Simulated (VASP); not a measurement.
Runs of VASP 6.6.1 on PtSe2. The cell holds a slab with vacuum, 3 atoms: a = 3.703 Å, b = 3.703 Å, c = 30.062 Å, α = 90.00°, β = 90.00°, γ = 120.00°. 

```csv
level,potentials or basis,k mesh,gap on the mesh (eV),largest force (eV/Å)
LDA,"VASP PAW LDA potentials, release 64 (Pt, Se)",12 × 12 × 1,1.31,0.49
PBE,"VASP PAW PBE potentials, release 64 (Pt, Se)",6 × 6 × 1,1.65,(a)
PBE,"VASP PAW PBE potentials, release 64 (Pt, Se)",12 × 12 × 1,(b),0.17
PBEsol,"VASP PAW PBE potentials, release 64 (Pt, Se)",12 × 12 × 1,1.36,0.28
```

Alike in all rows: task single point; no spin polarisation; cell as given; cutoff (eV) 520; smearing gaussian 0.01 eV.

Question: Fill in the values left out.

Answer: (a) 0.16; (b) 1.38.

Caveats: spin-orbit coupling is left out, which moves the levels of the heavy elements; the PAW data sets were made with another functional, which shifts forces and pressure a little (some runs).

A k mesh can miss the band edges, and the runs leave out spin-orbit coupling on Pt, Se.

Timing: 4 timed runs behind this (inputs of 3 atoms) needed 2 to 6.3 min of wall time each, on one MPI rank of Intel Xeon Platinum 8175M (Skylake/Cascade Lake). The hosts were shared, so the times are rough.
